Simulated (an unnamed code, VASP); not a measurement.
One calculation of Be, two programs

```
Be
1.0
     2.26454    0.00000    0.00000
    -1.13227    1.96115    0.00000
     0.00000    0.00000    3.56152
Be
2
Cartesian
  1.1323 0.6537 2.6711
  0.0000 1.3074 0.8904
```

Alike in both runs: functional PBE; k mesh 30 × 30 × 16; occupations gaussian, width 0.1 eV; no spin polarisation.

The unnamed code relaxed the structure, and its values are those at the end. VASP's run is a single point on that final structure, the one shown.

|  | VASP | unnamed code |
| --- | --- | --- |
| version | VASP 6.6.1 | unnamed code |
| potentials or method | VASP PAW PBE potentials, release 64 (Be) | scalar-relativistic, plane waves, PAW |
| plane-wave cutoff (eV) | 520 | 420 |
| valence electrons in the cell | 4 | 4 |

```tsv
	VASP	unnamed code	unnamed code less VASP
gap on the k mesh at the Fermi level (eV)	none	none	-
pressure (GPa)	0.2	0.0	-0.16
```

A gap of «none» marks a metal or a gap that the smearing closes.

How long it took:

|  | unnamed code | VASP |
| --- | --- | --- |
| wall time | 47 s | not given |
| run on | 1 thread | 1 core |
| processor | Intel Xeon at 2.5 GHz (Skylake/Cascade Lake) | Intel Xeon Platinum 8375C (Ice Lake) |
| launch command | `dft run input.yaml --threads 1 --pin off --max-ram 2560MiB --backend cpu --events-out ev --progress --plain --runs-dir out` | `mpirun -np 1 vasp_std > vasp.out` |

Each run was timed once on a host shared with other jobs, which can slow it. The unnamed code's time covers its whole relaxation, of 4 steps. The unnamed code was a development build. These times show the scale of the cost.
